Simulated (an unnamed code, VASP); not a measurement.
## Al4NiPd3: VASP beside the unnamed code

```xyz
8
Lattice="4.2767 0.0000 0.0000 0.0000 4.2767 0.0000 0.0000 0.0000 6.1194" Properties=species:S:1:pos:R:3 pbc="T T T"
Al    2.1384    0.0000    1.4742
Al    0.0000    2.1384    1.4742
Al    2.1384    0.0000    4.6452
Al    0.0000    2.1384    4.6452
Ni    0.0000    0.0000    0.0000
Pd    2.1384    2.1384    0.0000
Pd    0.0000    0.0000    3.0597
Pd    2.1384    2.1384    3.0597
```

Alike in both runs: functional PBE; k mesh 10 × 10 × 6; occupations gaussian, width 0.1 eV; no spin polarisation.

The unnamed code relaxed the structure, and its values are those at the end. VASP's run is a single point on that final structure, the one shown.

|  | VASP | unnamed code |
| --- | --- | --- |
| version | VASP 6.6.1 | unnamed code |
| potentials or method | VASP PAW PBE potentials, release 64 (Al, Ni, Pd) | scalar-relativistic, plane waves, PAW |
| plane-wave cutoff (eV) | 600 | 420 |
| valence electrons in the cell | 52 | 84 |

|  | VASP | unnamed code | unnamed code less VASP |
| --- | --- | --- | --- |
| gap on the k mesh at the Fermi level (eV) | none | none | - |
| pressure (GPa) | -0.1 | 0.0 | +0.04 |

A gap of «none» marks a metal or a gap that the smearing closes. VASP's potentials hold 52 valence electrons a cell and the unnamed code's 84, so a difference there can come from the potentials and not from the codes.

Run times:

- unnamed code: 5.2 min of wall time on 1 thread of an Intel Xeon at 2.5 GHz (Skylake/Cascade Lake), started by `dft run input.yaml --threads 1 --pin off --max-ram 2560MiB --backend cpu --events-out ev --progress --plain --runs-dir out`.

Each run was timed once on a host shared with other jobs, which can slow it. The unnamed code's time covers its whole relaxation, of 4 steps. The unnamed code was a development build. These times show the scale of the cost.
